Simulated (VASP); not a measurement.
# Hf2Sb4Pb (R-3m) in VASP: single point with PBEsol

Aim: the single point of Hf2Sb4Pb with PBEsol.

Program: VASP 6.6.1. These are calculated values, not measurements. Logs are shortened: lines on timing, memory, paths and dates and some standing lists are left out, and cuts for length are marked.

## (1) The cell of the first run

The structure is trigonal, space group R-3m (No. 166). Conventional cell: a = 3.870 Å, b = 3.870 Å, c = 42.840 Å, α = 90.00°, β = 90.00°, γ = 120.00°. Hf (site symmetry 3m) has 6 Sb at 2.86 to 2.92 Å and 6 Hf at 3.87 Å within 3.9 Å. Within 3.9 Å of Sb (site symmetry 3m) lie 3 Hf at 2.92 Å and 9 Sb at 3.35 to 3.87 Å. Within 3.9 Å of Sb (site symmetry 3m) lie 3 Hf at 2.86 Å and 3 Pb at 3.15 Å and 6 Sb at 3.87 Å. Within 4.1 Å of Pb (site symmetry -3m) lie 6 Sb at 3.15 Å and 6 Pb at 3.87 Å.

## (2) Single point, PBEsol

Input file INCAR:

```
SYSTEM = Hf2Sb4Pb
PREC = Accurate
ENCUT = 500
EDIFF = 1E-6
ISMEAR = -1
SIGMA = 0.03
LREAL = .FALSE.
LASPH = .TRUE.
NELM = 120
ALGO = Normal
ISIF = 2
LWAVE = .FALSE.
LCHARG = .FALSE.
GGA = PS
NBANDS = 36
GGA_COMPAT = .FALSE.
```

Input file KPOINTS:

```
Automatic mesh
0
G
  6 6 6
  0 0 0
```

Input file POSCAR:

```
Hf2Sb4Pb
1.0
    1.9350421843      1.1171971260     14.2799941752
   -1.9350421843      1.1171971260     14.2799941752
    0.0000000000     -2.2343942520     14.2799941752
Hf Sb Pb
2 4 1
Direct
    0.4270900640      0.4270900640      0.4270900640
    0.5729099360      0.5729099360      0.5729099360
    0.1376085834      0.1376085834      0.1376085834
    0.2814220727      0.2814220727      0.2814220727
    0.7185779273      0.7185779273      0.7185779273
    0.8623914166      0.8623914166      0.8623914166
    0.0000000000      0.0000000000      0.0000000000
```

Potentials or basis: VASP PAW PBE potentials, release 64 (Hf_pv, Sb, Pb_d).

Launch:

```bash
> cat potpaw_PBE.64/Hf_pv/POTCAR potpaw_PBE.64/Sb/POTCAR potpaw_PBE.64/Pb_d/POTCAR > POTCAR
> mpirun -np 1 vasp_std > vasp.out
```

OUTCAR:

```text
SYSTEM = Hf2Sb4Pb
   PREC = Accurate
   ENCUT = 500
   EDIFF = 1E-6
   ISMEAR = -1
   LREAL = .FALSE.
   LASPH = .TRUE.
   NELM = 120
   ISIF = 2
   GGA = PS

 ion  position               nearest neighbor table
   1  0.427  0.427  0.427-   5 2.86   5 2.86   5 2.86   3 2.92   3 2.92   3 2.92
   2  0.573  0.573  0.573-   4 2.86   4 2.86   4 2.86   6 2.92   6 2.92   6 2.92
   3  0.138  0.138  0.138-   1 2.92   1 2.92   1 2.92   6 3.35   6 3.35   6 3.35
   4  0.281  0.281  0.281-   2 2.86   2 2.86   2 2.86   7 3.15   7 3.15   7 3.15
   5  0.719  0.719  0.719-   1 2.86   1 2.86   1 2.86   7 3.15   7 3.15   7 3.15
   6  0.862  0.862  0.862-   2 2.92   2 2.92   2 2.92   3 3.35   3 3.35   3 3.35
   7  0.000  0.000  0.000-   5 3.15   5 3.15   4 3.15   4 3.15   5 3.15   4 3.15

  LATTYP: Found a trigonal (rhomboedric) cell.
 ALAT       =    14.4537452350
 COS(alpha) =     0.9641532259

  Lattice vectors:

 A1 = (   1.9350421843,   1.1171971260,  14.2799941752)
 A2 = (  -1.9350421843,   1.1171971260,  14.2799941752)
 A3 = (   0.0000000000,  -2.2343942520,  14.2799941752)

Analysis of symmetry for initial positions (statically):
=====================================================================
 Subroutine PRICEL returns:
 Original cell was already a primitive cell.

 Routine SETGRP: Setting up the symmetry group for a
 trigonal (rhombohedral) supercell.

 Subroutine GETGRP returns: Found 12 space group operations
 (whereof 12 operations were pure point group operations)
 out of a pool of 12 trial point group operations.

The static configuration has the point symmetry D_3d.

Analysis of symmetry for dynamics (positions and initial velocities):
=====================================================================
 Subroutine PRICEL returns:
 Original cell was already a primitive cell.

 Routine SETGRP: Setting up the symmetry group for a
 trigonal (rhombohedral) supercell.

 Subroutine GETGRP returns: Found 12 space group operations
 (whereof 12 operations were pure point group operations)
 out of a pool of 12 trial point group operations.

The dynamic configuration has the point symmetry D_3d.

 Subroutine INISYM returns: Found 12 space group operations
 (whereof 12 operations are pure point group operations),
 and found     1 'primitive' translations

----------------------------------------------------------------------------------------

                                     Primitive cell

  volume of cell :     185.2250

  direct lattice vectors                    reciprocal lattice vectors
     1.935042184  1.117197126 14.279994175     0.258392300  0.149182864  0.023342680
    -1.935042184  1.117197126 14.279994175    -0.258392300  0.149182864  0.023342680
     0.000000000 -2.234394252 14.279994175     0.000000000 -0.298365728  0.023342680

  length of vectors
    14.453745235 14.453745235 14.453745235     0.299277443  0.299277443  0.299277443

  position of ions in fractional coordinates (direct lattice)
     0.427090064  0.427090064  0.427090064
     0.572909936  0.572909936  0.572909936
     0.137608583  0.137608583  0.137608583
     0.281422073  0.281422073  0.281422073
     0.718577927  0.718577927  0.718577927
     0.862391417  0.862391417  0.862391417
     0.000000000  0.000000000  0.000000000

  ion indices of the primitive-cell ions
   primitive index   ion index
                 1           1
                 2           2
                 3           3
                 4           4
                 5           5
                 6           6
                 7           7

----------------------------------------------------------------------------------------

 KPOINTS: Automatic mesh

Automatic generation of k-mesh.
 Grid dimensions read from file:
 generate k-points for:    6    6    6

 Generating k-lattice:

  Cartesian coordinates                     Fractional coordinates (reciprocal lattice)
     0.043065383  0.024863811  0.003890447     0.166666667 -0.000000000 -0.000000000
    -0.043065383  0.024863811  0.003890447    -0.000000000  0.166666667 -0.000000000
     0.000000000 -0.049727621  0.003890447    -0.000000000 -0.000000000  0.166666667

  Length of vectors
     0.049879574  0.049879574  0.049879574

  Shift w.r.t. Gamma in fractional coordinates (k-lattice)
     0.000000000  0.000000000  0.000000000

 Subroutine IBZKPT returns following result:
 ===========================================

 Found     32 irreducible k-points:

 Following reciprocal coordinates:
            Coordinates               Weight
  0.000000  0.000000  0.000000      1.000000
  0.166667  0.000000  0.000000      6.000000
  0.333333  0.000000  0.000000      6.000000
  0.500000 -0.000000  0.000000      3.000000
  0.166667  0.166667  0.000000      6.000000
  0.333333  0.166667  0.000000     12.000000
[... 16 lines left out ...]
  0.500000  0.500000  0.166667      6.000000
 -0.333333  0.500000  0.166667     12.000000
 [... further k-points ...]
   k-points           NKPTS =     32   k-points in BZ     NKDIM =     32   number of bands    NBANDS=     36
   number of dos      NEDOS =    301   number of ions     NIONS =      7
   total plane-waves  NPLWV = ******
   dimension x,y,z NGX =   108 NGY =  108 NGZ =  108
   dimension x,y,z NGXF=   216 NGYF=  216 NGZF=  216
   ions per type =               2   4   1
   NGX,Y,Z   is equivalent  to a cutoff of  12.42, 12.42, 12.42 a.u.
   NGXF,Y,Z  is equivalent  to a cutoff of  24.84, 24.84, 24.84 a.u.
 SYSTEM =  Hf2Sb4Pb
   PREC   = accura    normal or accurate (medium, high low for compatibility)
   ISTART =      0    job   : 0-new  1-cont  2-samecut
   ICHARG =      2    charge: 1-file 2-atom 10-const
   ISPIN  =      1    spin polarized calculation?
   LNONCOLLINEAR =      F non collinear calculations
   LSORBIT =      F    spin-orbit coupling
   LASPH  =      T    aspherical Exc in radial PAW
   ENCUT  =  500.0 eV  36.75 Ry    6.06 a.u.  26.35 26.35 26.35*2*pi/ulx,y,z
   NELM   =    120;   NELMIN=  2; NELMDL= -5     # of ELM steps
   EDIFF  = 0.1E-05   stopping-criterion for ELM
   LREAL  =      F    real-space projection
   EDIFFG = 0.1E-04   stopping-criterion for IOM
   NSW    =      0    number of steps for IOM
   IBRION =     -1    ionic relax: 0-MD 1-quasi-New 2-CG
   NFREE  =      0    steps in history (QN), initial steepest desc. (CG)
   ISIF   =      2    stress and relaxation
   ISYM   =      2    0-nonsym 1-usesym 2-fastsym
   POTIM  = 0.5000    time-step for ionic-motion
   TEBEG  =    0.0;   TEEND  =   0.0 temperature during run
   PSTRESS=    0.0 pullay stress
   NELECT =      54.0000    total number of electrons
   NUPDOWN=      -1.0000    fix difference up-down
   EMIN   =  10.00;   EMAX   =-10.00  energy-range for DOS
   EFERMI =   0.00;   METHOD = LEGACY
   ISMEAR =    -1;   SIGMA  =   0.03  broadening in eV -4-tet -1-fermi 0-gaus
   EFERMI_NEDOS =   21; number of points for ismear=-14 and -15
   IALGO  =     38    algorithm
   IMIX   =      4    mixing-type and parameters
     AMIX     =   0.40;   BMIX     =  1.00
     AMIX_MAG =   1.60;   BMIX_MAG =  1.00
  volume/ion in A,a.u.               =      26.46       178.57
  Fermi-wavevector in a.u.,A,eV,Ry     =   1.085524  2.051344 16.032604  1.178363
  Thomas-Fermi vector in A             =   2.221640
   LORBIT       =      0    0 simple, 1 ext, 2 COOP (PROOUT), +10 PAW based schemes
   GGA     = PS    functional components
   LHFCALC =     F    Hartree Fock is set to
   AEXX    =    0.0000 exact exchange contribution
   IVDW    =     0    specifies the selected vdW correction
   LEPSILON=     F    determine dielectric tensor
   LRPA    =     F    only Hartree local field effects (RPA)
 non-spin polarized calculation
  energy-cutoff  :      500.00
  volume of cell :      185.22
 maximum number of plane-waves:      4721
 NGX is ok and might be reduce to   108
   NGX = 53   NGY = 53   NGZ = 53

 number of electron      54.0000001 magnetization

 Free energy of the ion-electron system (eV)
  ---------------------------------------------------
  ext. energy  EPLUGINS =         0.00000000
  ---------------------------------------------------
  free energy    TOTEN  =       -44.13305644 eV

  energy without entropy =      -44.12378774  energy(sigma->0) =      -44.12842209

 E-fermi :   6.7978     XC(G=0): -10.4417

 val. band max:        6.7795345712   @ k =   0.3333   0.1667   0.0000
 cond. band min:       6.8137052273   @ k =   0.5000   0.1667   0.1667
 fundamental gap:      0.0341706560
 Fermi energy:         6.7978384657

 k-point     1 :       0.0000    0.0000    0.0000
  band No.  band energies     occupation
      1     -24.1476      2.00000
      2     -24.1475      2.00000
      3     -24.1206      2.00000
      4     -24.1206      2.00000
      5     -24.1206      2.00000
      6     -24.1206      2.00000
[... 28 lines left out ...]
     35      10.3270      0.00000
     36      10.3270      0.00000

 k-point     2 :       0.1667    0.0000    0.0000
  band No.  band energies     occupation
      1     -24.1440      2.00000
      2     -24.1439      2.00000
      3     -24.1417      2.00000
      4     -24.1416      2.00000
      5     -24.1258      2.00000
      6     -24.1258      2.00000
[... 28 lines left out ...]
     35       9.9114      0.00000
     36      10.0415      0.00000

 k-point     3 :       0.3333    0.0000    0.0000
  band No.  band energies     occupation
      1     -24.1871      2.00000
      2     -24.1871      2.00000
      3     -24.1361      2.00000
      4     -24.1361      2.00000
      5     -24.1330      2.00000
      6     -24.1329      2.00000
[... 28 lines left out ...]
     35      10.0533      0.00000
     36      10.3623      0.00000

 k-point     4 :       0.5000   -0.0000    0.0000
  band No.  band energies     occupation
      1     -24.2090      2.00000
      2     -24.2090      2.00000
      3     -24.1413      2.00000
      4     -24.1413      2.00000
      5     -24.1282      2.00000
      6     -24.1281      2.00000
[... 28 lines left out ...]
     35       9.8947      0.00000
     36      10.0508      0.00000

 k-point     5 :       0.1667    0.1667    0.0000
  band No.  band energies     occupation
      1     -24.1440      2.00000
      2     -24.1439      2.00000
      3     -24.1417      2.00000
      4     -24.1416      2.00000
      5     -24.1258      2.00000
      6     -24.1258      2.00000
[... 655 lines left out ...]
 k-point    22 :      -0.1667    0.3333    0.1667
  band No.  band energies     occupation
      1     -24.1976      2.00000
      2     -24.1976      2.00000
      3     -24.1528      2.00000
      4     -24.1528      2.00000
      5     -24.1282      2.00000
      6     -24.1282      2.00000
[... 28 lines left out ...]
     35       9.9602      0.00000
     36      10.0301      0.00000

 k-point    23 :       0.5000    0.5000    0.1667
  band No.  band energies     occupation
      1     -24.1871      2.00000
      2     -24.1871      2.00000
      3     -24.1361      2.00000
      4     -24.1361      2.00000
      5     -24.1330      2.00000
      6     -24.1329      2.00000
[... 28 lines left out ...]
     35       9.8400      0.00000
     36      10.0242      0.00000

 k-point    24 :      -0.3333    0.5000    0.1667
  band No.  band energies     occupation
      1     -24.1976      2.00000
      2     -24.1976      2.00000
      3     -24.1528      2.00000
      4     -24.1528      2.00000
      5     -24.1282      2.00000
      6     -24.1281      2.00000
[... 28 lines left out ...]
     35       9.9592      0.00000
     36       9.9800      0.00000

 [... further k-points ...]

------------------------ aborting loop because EDIFF is reached ----------------------------------------

  FORCE on cell =-STRESS in cart. coord.  units (eV):
  Direction    XX          YY          ZZ          XY          YZ          ZX
  --------------------------------------------------------------------------------------
  -------------------------------------------------------------------------------------
  Total       -0.0855220     -0.0855220     -0.0204729      0.0000000     -0.0000000      0.0000000
  in kB       -0.7397565     -0.7397565     -0.1770883      0.0000000     -0.0000000      0.0000000
  external PRESSURE =      -0.5522004 kB  Pullay stress =       0.0000000 kB

 VOLUME and BASIS-vectors are now :
 -----------------------------------------------------------------------------
  energy-cutoff  :      500.00
  volume of cell :      185.22
      direct lattice vectors                 reciprocal lattice vectors
     1.935042184  1.117197126 14.279994175     0.258392300  0.149182864  0.023342680
    -1.935042184  1.117197126 14.279994175    -0.258392300  0.149182864  0.023342680
     0.000000000 -2.234394252 14.279994175     0.000000000 -0.298365728  0.023342680

 POSITION                                       TOTAL-FORCE (eV/Angst)
 -----------------------------------------------------------------------------------
      0.00000      0.00000     18.29653         0.000000     -0.000000     -0.001169
      0.00000      0.00000     24.54345         0.000000     -0.000000      0.001169
      0.00000      0.00000      5.89515         0.000000      0.000000      0.002235
      0.00000      0.00000     12.05612         0.000000      0.000000     -0.006720
      0.00000      0.00000     30.78387         0.000000      0.000000      0.006720
      0.00000      0.00000     36.94483         0.000000     -0.000000     -0.002235
      0.00000      0.00000      0.00000         0.000000     -0.000000      0.000000
 -----------------------------------------------------------------------------------
    total drift:                               -0.000000     -0.000000     -0.000000

  FREE ENERGIE OF THE ION-ELECTRON SYSTEM (eV)
  ---------------------------------------------------
  free  energy   TOTEN  =       -44.1330564429 eV

  energy  without entropy=      -44.1237877437  energy(sigma->0) =      -44.12842209
```

Run time: 43 min. Hardware: 1 thread of Intel Xeon 6975P-C (Granite Rapids), shared host; peak memory 2 GiB.

What came out:

```
Free energy            : -44.1331 eV
Pressure               : -0.1 GPa
Largest force          : 0.007 eV/Å
Band gap on the k mesh : zero (bands 27 and 28 overlap by 2.27 eV)
```

Forces on the atoms (eV/Å):
```
Hf   0.000  0.000 -0.001
Hf   0.000  0.000  0.001
Sb   0.000  0.000  0.002
Sb   0.000  0.000 -0.007
Sb   0.000  0.000  0.007
Sb   0.000  0.000 -0.002
Pb   0.000  0.000  0.000
```

Levels at points of the mesh, in eV from the Fermi level:
| k point | band 24 | band 25 | band 26 | band 27 | band 28 | band 29 | band 30 | band 31 |
| --- | --- | --- | --- | --- | --- | --- | --- | --- |
| (0.00, 0.00, 0.00) | -0.05 | 1.38 | 1.38 | 1.41 | 1.41 | 1.71 | 1.71 | 1.80 |
| (0.50, 0.00, 0.00) | -1.41 | -1.30 | -0.96 | -0.18 | 0.21 | 0.21 | 0.24 | 1.10 |
| (0.50, 0.50, 0.00) | -1.55 | -1.15 | -0.63 | -0.12 | -0.05 | 0.56 | 0.70 | 0.74 |
| (0.50, 0.50, 0.50) | 0.90 | 1.38 | 1.38 | 1.41 | 1.41 | 1.47 | 1.47 | 1.95 |

Caveat: the PAW data sets were made with another functional, which shifts forces and pressure a little; spin-orbit coupling is left out, which moves the levels of the heavy elements.
